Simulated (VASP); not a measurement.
Write the native input for VASP 6.6.1 that does the following.

| Quantity | Value |
| --- | --- |
| Task | single point |
| Functional | PBE |
| Potentials or basis | VASP PAW PBE potentials, release 64 (B, As) |
| Cutoff | 520 eV |
| k mesh | 12 × 12 × 16 |
| Occupations | gaussian, width 0.1 eV |
| Spin | no spin polarisation |
| Dipole correction | no |
| Further INCAR settings | ALGO = Normal; EDIFF = 1e-06; NBANDS = 14 |

The structure of BAs2 lies in POSCAR:

```
BAs2
1.0
    4.6103045383      0.0000000000      0.0000000000
   -2.3051522692      3.9926408494      0.0000000000
    0.0000000000      0.0000000000      2.6630757725
B As
1 2
Direct
    0.0000000000      0.0000000000      0.0000000000
    0.6666666667      0.3333333333      0.5000000000
    0.3333333333      0.6666666667      0.5000000000
```

The input as run:

INCAR

```
  PREC = Accurate
  ENCUT = 520
  EDIFF = 1E-6
  ISMEAR = 0
  SIGMA = 0.1
  LREAL = False
  LASPH = True
  NELM = 60
  ALGO = Normal
  ISIF = 2
  LWAVE = False
  LCHARG = False
  GGA = PE
  NBANDS = 14
```

KPOINTS

```
Automatic mesh
0
Gamma
  12 12 16
```

Potentials or basis: VASP PAW PBE potentials, release 64 (B, As).

Launch:

```console
$ cat potpaw_PBE.64/B/POTCAR potpaw_PBE.64/As/POTCAR > POTCAR
$ mpirun -np 1 vasp_std > vasp.out
```

It gave:

```yaml
Pressure: 0.1 GPa
Band_gap_on_the_k_mesh: zero (an odd number of electrons rules out a gap without spin polarisation)
```

Run time: 56 s on 1 thread of Intel(R) Xeon(R) Platinum 8488C (Sapphire Rapids), with other jobs on the host, peak memory 0.25 GiB.
